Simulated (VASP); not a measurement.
Here is a VASP 6.6.1 calculation.

INCAR

```
SYSTEM = SiGe
  ALGO = Fast
  EDIFF = 1E-6
  ENCUT = 520
  GGA = PE
  ISIF = 2
  ISMEAR = -1
  ISYM = 0
  LASPH = .TRUE.
  LCHARG = .TRUE.
  LELF = .TRUE.
  LREAL = .FALSE.
  LVHAR = .TRUE.
  LWAVE = .FALSE.
  NBANDS = 26
  NELM = 100
  PREC = Accurate
  SIGMA = 0.02
```

The input KPOINTS:

```
k-points
0
G
  6 6 4
  0 0 0
```

Contents of POSCAR:

```
SiGe
1.0
    3.6862437509      0.0000000000      0.0000000000
   -1.8431218755      3.1923807328      0.0000000000
    0.0000000000      0.0000000000      6.1306785931
Ge Si
2 2
Direct
    0.0000000000      0.0000000000      0.0000000000
    0.0000000000      0.0000000000      0.5000000000
    0.3333333333      0.6666666667      0.2500000000
    0.6666666667      0.3333333333      0.7500000000
```

Potentials or basis: VASP PAW PBE potentials, release 64 (Ge_d, Si).

Run with:

```console
$ cat potpaw_PBE.64/Ge_d/POTCAR potpaw_PBE.64/Si/POTCAR > POTCAR
$ mpirun -np 1 vasp_std > vasp.out
```

(1) Estimate the pressure.

(2) What does it give for the band gap on the k mesh?

Answers

(1) 1.5 GPa.

(2) zero (bands 18 and 19 overlap by 4.12 eV).

The PBE single point behind this (4 atoms in its input) took 58 s of wall time on one MPI rank of Intel Xeon 6975P-C (Granite Rapids). The host was shared with other jobs.
